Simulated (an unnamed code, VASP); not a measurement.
**W: VASP beside the unnamed code**

```
CELL_PARAMETERS angstrom
3.20418 0.00000 0.00000
0.00000 3.20418 0.00000
0.00000 0.00000 25.77561
ATOMIC_POSITIONS crystal
W 0.50000 0.50000 0.58232
W 0.00000 0.00000 0.63371
W 0.50000 0.50000 0.70094
W 0.00000 0.00000 0.75041
```

Alike in both runs: task single point; functional PBEsol; k mesh 10 × 10 × 1; occupations methfessel-paxton of order 1, width 0.1 eV; no spin polarisation.

```csv
,VASP,unnamed code
version,VASP 6.6.1,unnamed code
potentials or method,"VASP PAW PBE potentials, release 64 (W_sv), cutoff 400 eV","scalar-relativistic, plane waves, PAW"
valence electrons in the cell,56,56
```

```tsv
	VASP	unnamed code	unnamed code less VASP
gap on the k mesh at the Fermi level (eV)	none	none	-
rms of the force components (eV/Å)	0.249	0.261	+0.0122
```

VASP's potentials were made for PBE, not for PBEsol, and the unnamed code warns of the same on its side. Atom by atom the forces differ by 0.024 eV/Å (rms over components). A gap of «none» marks a metal or a gap that the smearing closes.

Neither program's run includes spin-orbit coupling.

Time and hardware:

|  | VASP | unnamed code |
| --- | --- | --- |
| wall time | not given | 9.8 s |
| run on | 1 core | 2 threads |
| processor | AMD EPYC 7R13 (Zen 3) | AMD EPYC 7R43 (Zen 3) |
| launch command | `mpirun -np 1 vasp_std > vasp.out` | `dft run input.yaml --threads 2 --pin off --max-ram 5120MiB --backend cpu --events-out ev --progress --plain --runs-dir out` |

Each run was timed once on a shared host, so it is rough. A time includes anything else that the run computed. The unnamed code was a development build. These times show the scale of the cost.
